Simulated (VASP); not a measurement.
# Ti6N in VASP: further runs

Runs on Ti6N. Level: PBE. Tasks: single point.

All numbers are computed with VASP 6.6.1; they aren't measurements. Logs are shortened: lines on timing, memory, paths and dates and some standing lists are left out, and cuts for length are marked.

## 1. The cell of the first run

The cell holds a slab with vacuum, 7 atoms: a = 2.832 Å, b = 4.579 Å, c = 22.051 Å, α = 90.00°, β = 90.00°, γ = 90.00°.

## 2. Single point, PBE

Input file INCAR:

```
  PREC = Accurate
  ENCUT = 520
  EDIFF = 1E-6
  ISMEAR = 0
  SIGMA = 0.1
  LREAL = F
  LASPH = T
  NELM = 120
  ALGO = Normal
  ISIF = 2
  LWAVE = F
  LCHARG = F
  LDIPOL = T
  IDIPOL = 3
  DIPOL = 0.5 0.5 0.356
  GGA = PE
  NBANDS = 48
  GGA_COMPAT = F
  NELMDL = -8
```

Input file KPOINTS:

```
Automatic mesh
0
Gamma
  9 6 1
```

Input file POSCAR:

```
Ti6N
1.0
    2.8319727861      0.0000000000      0.0000000000
    0.0000000000      4.5793473381      0.0000000000
    0.0000000000      0.0000000000     22.0506909470
Ti N
6 1
Direct
    0.5000000000      0.0000000000      0.1814002114
    0.0000000000      0.5000000000      0.2413504285
    0.5000000000      0.0000000000      0.3013006456
    0.5000000000      0.5000000000      0.3625816207
    0.0000000000      0.0000000000      0.4208167767
    0.5000000000      0.5000000000      0.4784743921
    0.8333333333      0.7500000000      0.5068126406
```

Potentials or basis: VASP PAW PBE potentials, release 64 (Ti_sv, N).

On the command line:

```
cat potpaw_PBE.64/Ti_sv/POTCAR potpaw_PBE.64/N/POTCAR > POTCAR
mpirun -np 1 vasp_std > vasp.out
```

OUTCAR:

```text
PREC = Accurate
   ENCUT = 520
   EDIFF = 1E-6
   ISMEAR = 0
   LREAL = F
   LASPH = T
   NELM = 120
   ISIF = 2
   GGA = PE
   NELMDL = -8

 ion  position               nearest neighbor table
   1  0.500  0.000  0.181-   3 2.64
   2  0.000  0.500  0.241-
   3  0.500  0.000  0.301-   1 2.64   4 2.66   4 2.66
   4  0.500  0.500  0.363-   6 2.56   3 2.66   3 2.66
   5  0.000  0.000  0.421-   7 2.26
   6  0.500  0.500  0.478-   7 1.61   7 2.29   4 2.56
   7  0.833  0.750  0.507-   6 1.61   5 2.26   6 2.29

  LATTYP: Found a simple orthorhombic cell.
 ALAT       =     2.8319727861
 B/A-ratio  =     1.6170167173
 C/A-ratio  =     7.7863357498

  Lattice vectors:

 A1 = (   2.8319727861,   0.0000000000,   0.0000000000)
 A2 = (   0.0000000000,   4.5793473381,   0.0000000000)
 A3 = (   0.0000000000,   0.0000000000,  22.0506909470)

Analysis of symmetry for initial positions (statically):
=====================================================================
 Subroutine PRICEL returns:
 Original cell was already a primitive cell.

 Routine SETGRP: Setting up the symmetry group for a
 simple orthorhombic supercell.

 Subroutine GETGRP returns: Found  1 space group operations
 (whereof  1 operations were pure point group operations)
 out of a pool of  8 trial point group operations.

The static configuration has the point symmetry C_1 .

Analysis of symmetry for dynamics (positions and initial velocities):
=====================================================================
 Subroutine PRICEL returns:
 Original cell was already a primitive cell.

 Routine SETGRP: Setting up the symmetry group for a
 simple orthorhombic supercell.

 Subroutine GETGRP returns: Found  1 space group operations
 (whereof  1 operations were pure point group operations)
 out of a pool of  8 trial point group operations.

The dynamic configuration has the point symmetry C_1 .

 Subroutine INISYM returns: Found  1 space group operations
 (whereof  1 operations are pure point group operations),
 and found     1 'primitive' translations

----------------------------------------------------------------------------------------

                                     Primitive cell

  volume of cell :     285.9663

  direct lattice vectors                    reciprocal lattice vectors
     2.831972786  0.000000000  0.000000000     0.353110738  0.000000000  0.000000000
     0.000000000  4.579347338  0.000000000     0.000000000  0.218371730  0.000000000
     0.000000000  0.000000000 22.050690947     0.000000000  0.000000000  0.045350053

  length of vectors
     2.831972786  4.579347338 22.050690947     0.353110738  0.218371730  0.045350053

  position of ions in fractional coordinates (direct lattice)
     0.500000000  0.000000000  0.181400211
     0.000000000  0.500000000  0.241350428
     0.500000000  0.000000000  0.301300646
     0.500000000  0.500000000  0.362581621
     0.000000000  0.000000000  0.420816777
     0.500000000  0.500000000  0.478474392
     0.833333333  0.750000000  0.506812641

  ion indices of the primitive-cell ions
   primitive index   ion index
                 1           1
                 2           2
                 3           3
                 4           4
                 5           5
                 6           6
                 7           7

----------------------------------------------------------------------------------------

 KPOINTS: Automatic mesh

Automatic generation of k-mesh.
 Grid dimensions read from file:
 generate k-points for:    9    6    1

 Generating k-lattice:

  Cartesian coordinates                     Fractional coordinates (reciprocal lattice)
     0.039234526  0.000000000  0.000000000     0.111111111  0.000000000  0.000000000
     0.000000000  0.036395288  0.000000000     0.000000000  0.166666667  0.000000000
     0.000000000  0.000000000  0.045350053     0.000000000  0.000000000  1.000000000

  Length of vectors
     0.039234526  0.036395288  0.045350053

  Shift w.r.t. Gamma in fractional coordinates (k-lattice)
     0.000000000  0.000000000  0.000000000

 Subroutine IBZKPT returns following result:
 ===========================================

 Found     28 irreducible k-points:

 Following reciprocal coordinates:
            Coordinates               Weight
  0.000000  0.000000  0.000000      1.000000
  0.111111  0.000000  0.000000      2.000000
  0.222222  0.000000  0.000000      2.000000
  0.333333  0.000000  0.000000      2.000000
  0.444444  0.000000  0.000000      2.000000
  0.000000  0.166667  0.000000      2.000000
[... 16 lines left out ...]
  0.444444 -0.333333  0.000000      2.000000
  0.000000  0.500000  0.000000      1.000000
 [... further k-points ...]
   k-points           NKPTS =     28   k-points in BZ     NKDIM =     28   number of bands    NBANDS=     48
   number of dos      NEDOS =    301   number of ions     NIONS =      7
   total plane-waves  NPLWV = 145152
   dimension x,y,z NGX =    24 NGY =   36 NGZ =  168
   dimension x,y,z NGXF=    48 NGYF=   72 NGZF=  336
   ions per type =               6   1
   NGX,Y,Z   is equivalent  to a cutoff of  14.09, 13.07, 12.67 a.u.
   NGXF,Y,Z  is equivalent  to a cutoff of  28.18, 26.14, 25.33 a.u.
 SYSTEM =  unknown system
   PREC   = accura    normal or accurate (medium, high low for compatibility)
   ISTART =      0    job   : 0-new  1-cont  2-samecut
   ICHARG =      2    charge: 1-file 2-atom 10-const
   ISPIN  =      1    spin polarized calculation?
   LNONCOLLINEAR =      F non collinear calculations
   LSORBIT =      F    spin-orbit coupling
   LASPH  =      T    aspherical Exc in radial PAW
   ENCUT  =  520.0 eV  38.22 Ry    6.18 a.u.   5.27  8.51 41.00*2*pi/ulx,y,z
   NELM   =    120;   NELMIN=  2; NELMDL= -8     # of ELM steps
   EDIFF  = 0.1E-05   stopping-criterion for ELM
   LREAL  =      F    real-space projection
   EDIFFG = 0.1E-04   stopping-criterion for IOM
   NSW    =      0    number of steps for IOM
   IBRION =     -1    ionic relax: 0-MD 1-quasi-New 2-CG
   NFREE  =      0    steps in history (QN), initial steepest desc. (CG)
   ISIF   =      2    stress and relaxation
   ISYM   =      2    0-nonsym 1-usesym 2-fastsym
   POTIM  = 0.5000    time-step for ionic-motion
   TEBEG  =    0.0;   TEEND  =   0.0 temperature during run
   PSTRESS=    0.0 pullay stress
   NELECT =      77.0000    total number of electrons
   NUPDOWN=      -1.0000    fix difference up-down
   EMIN   =  10.00;   EMAX   =-10.00  energy-range for DOS
   EFERMI =   0.00;   METHOD = LEGACY
   ISMEAR =     0;   SIGMA  =   0.10  broadening in eV -4-tet -1-fermi 0-gaus
   EFERMI_NEDOS =   21; number of points for ismear=-14 and -15
   IALGO  =     38    algorithm
   IMIX   =      4    mixing-type and parameters
     AMIX     =   0.40;   BMIX     =  1.00
     AMIX_MAG =   1.60;   BMIX_MAG =  1.00
  volume/ion in A,a.u.               =      40.85       275.69
  Fermi-wavevector in a.u.,A,eV,Ry     =   1.057142  1.997709 15.205189  1.117550
  Thomas-Fermi vector in A             =   2.192404
   LORBIT       =      0    0 simple, 1 ext, 2 COOP (PROOUT), +10 PAW based schemes
   GGA     = PE    functional components
   LHFCALC =     F    Hartree Fock is set to
   AEXX    =    0.0000 exact exchange contribution
   IVDW    =     0    specifies the selected vdW correction
   LEPSILON=     F    determine dielectric tensor
   LRPA    =     F    only Hartree local field effects (RPA)
 non-spin polarized calculation
 Gauss-broadening in eV      SIGMA  =   0.10
  energy-cutoff  :      520.00
  volume of cell :      285.97
 maximum number of plane-waves:      7748
 NGX is ok and might be reduce to    24
   NGX = 11   NGY = 17   NGZ = 81

 dipolmoment           0.000000      0.000000     -0.049252 electrons x Angstroem

 number of electron      77.0000001 magnetization

 dipolmoment           0.000000      0.000000      0.107527 electrons x Angstroem

 Free energy of the ion-electron system (eV)
  ---------------------------------------------------
  ext. energy  EPLUGINS =         0.00000000
  ---------------------------------------------------
  free energy    TOTEN  =       -52.69324912 eV

  energy without entropy =      -52.65010717  energy(sigma->0) =      -52.67167815

 E-fermi :   0.6397     XC(G=0):  -5.2987

 val. band max:        0.6346339518   @ k =   0.2222   0.1667   0.0000
 cond. band min:       0.6414321609   @ k =   0.0000   0.3333   0.0000
 fundamental gap:      0.0067982090
 Fermi energy:         0.6397446309

 k-point     1 :       0.0000    0.0000    0.0000
  band No.  band energies     occupation
      1     -56.3183      2.00000
      2     -56.2077      2.00000
      3     -56.1747      2.00000
      4     -55.9547      2.00000
      5     -55.9140      2.00000
      6     -55.8040      2.00000
[... 40 lines left out ...]
     47       2.2509      0.00000
     48       2.3386      0.00000

 k-point     2 :       0.1111    0.0000    0.0000
  band No.  band energies     occupation
      1     -56.3111      2.00000
      2     -56.2020      2.00000
      3     -56.1674      2.00000
      4     -55.9491      2.00000
      5     -55.9074      2.00000
      6     -55.7977      2.00000
[... 40 lines left out ...]
     47       2.1963      0.00000
     48       2.3522      0.00000

 k-point     3 :       0.2222    0.0000    0.0000
  band No.  band energies     occupation
      1     -56.2928      2.00000
      2     -56.1877      2.00000
      3     -56.1488      2.00000
      4     -55.9351      2.00000
      5     -55.8906      2.00000
      6     -55.7819      2.00000
[... 40 lines left out ...]
     47       2.1843      0.00000
     48       2.3482      0.00000

 k-point     4 :       0.3333    0.0000    0.0000
  band No.  band energies     occupation
      1     -56.2718      2.00000
      2     -56.1714      2.00000
      3     -56.1275      2.00000
      4     -55.9191      2.00000
      5     -55.8715      2.00000
      6     -55.7638      2.00000
[... 958 lines left out ...]
     47       2.1505      0.00000
     48       2.2748      0.00000

 k-point    23 :       0.4444   -0.3333    0.0000
  band No.  band energies     occupation
      1     -56.2576      2.00000
      2     -56.1609      2.00000
      3     -56.1132      2.00000
      4     -55.8895      2.00000
      5     -55.8643      2.00000
      6     -55.7663      2.00000
[... 40 lines left out ...]
     47       2.1320      0.00000
     48       2.2786      0.00000

 k-point    24 :       0.0000    0.5000    0.0000
  band No.  band energies     occupation
      1     -56.3098      2.00000
      2     -56.2133      2.00000
      3     -56.1665      2.00000
      4     -55.9316      2.00000
      5     -55.9279      2.00000
      6     -55.8249      2.00000
[... 40 lines left out ...]
     47       2.0862      0.00000
     48       2.3657      0.00000

 [... further k-points ...]

------------------------ aborting loop because EDIFF is reached ----------------------------------------

 vacuum level on the upper side and lower side of the slab       (xc-potential included)         0.730        -0.740

  FORCE on cell =-STRESS in cart. coord.  units (eV):
  Direction    XX          YY          ZZ          XY          YZ          ZX
  --------------------------------------------------------------------------------------
  -------------------------------------------------------------------------------------
  Total        2.8100403     -0.4986479      0.3361719      4.4562213      4.2979218      3.0153144
  in kB       15.7437527     -2.7937642      1.8834629     24.9667764     24.0798748     16.8938375
  external PRESSURE =       4.9444838 kB  Pullay stress =       0.0000000 kB

 VOLUME and BASIS-vectors are now :
 -----------------------------------------------------------------------------
  energy-cutoff  :      520.00
  volume of cell :      285.97
      direct lattice vectors                 reciprocal lattice vectors
     2.831972786  0.000000000  0.000000000     0.353110738  0.000000000  0.000000000
     0.000000000  4.579347338  0.000000000     0.000000000  0.218371730  0.000000000
     0.000000000  0.000000000 22.050690947     0.000000000  0.000000000  0.045350053

 POSITION                                       TOTAL-FORCE (eV/Angst)
 -----------------------------------------------------------------------------------
      1.41599      0.00000      4.00000        -0.004184      0.034220      0.366449
      0.00000      2.28967      5.32194         0.004896     -0.059984     -0.025009
      1.41599      0.00000      6.64389        -0.011597     -0.053163     -0.361902
      1.41599      2.28967      7.99518         0.021721     -0.016374     -0.743560
      0.00000      0.00000      9.27930        -0.211278     -1.220959      0.561002
      1.41599      2.28967     10.55069        -4.210583     -2.538622      0.114858
      2.35998      3.43451     11.17557         4.411024      3.854882      0.088163
 -----------------------------------------------------------------------------------
    total drift:                                0.000007      0.000177      0.000359

  FREE ENERGIE OF THE ION-ELECTRON SYSTEM (eV)
  ---------------------------------------------------
  free  energy   TOTEN  =       -52.6932491250 eV

  energy  without entropy=      -52.6501071663  energy(sigma->0) =      -52.67167815

 vacuum level on the upper side and lower side of the slab         5.543         3.950
```

Wall time 19 min (1 thread of Oxide Virtual Turin-like, shared host); peak memory 0.5 GiB.

What came out:

- Free energy: -52.6932 eV
- Largest force: 5.859 eV/Å
- Band gap on the k mesh: zero (an odd number of electrons rules out a gap without spin polarisation)

Forces on the atoms (eV/Å):
```
Ti  -0.004  0.034  0.366
Ti   0.005 -0.060 -0.025
Ti  -0.012 -0.053 -0.362
Ti   0.022 -0.016 -0.744
Ti  -0.211 -1.221  0.561
Ti  -4.211 -2.539  0.115
N    4.411  3.855  0.088
```

(Continued in part 2 of 2.)
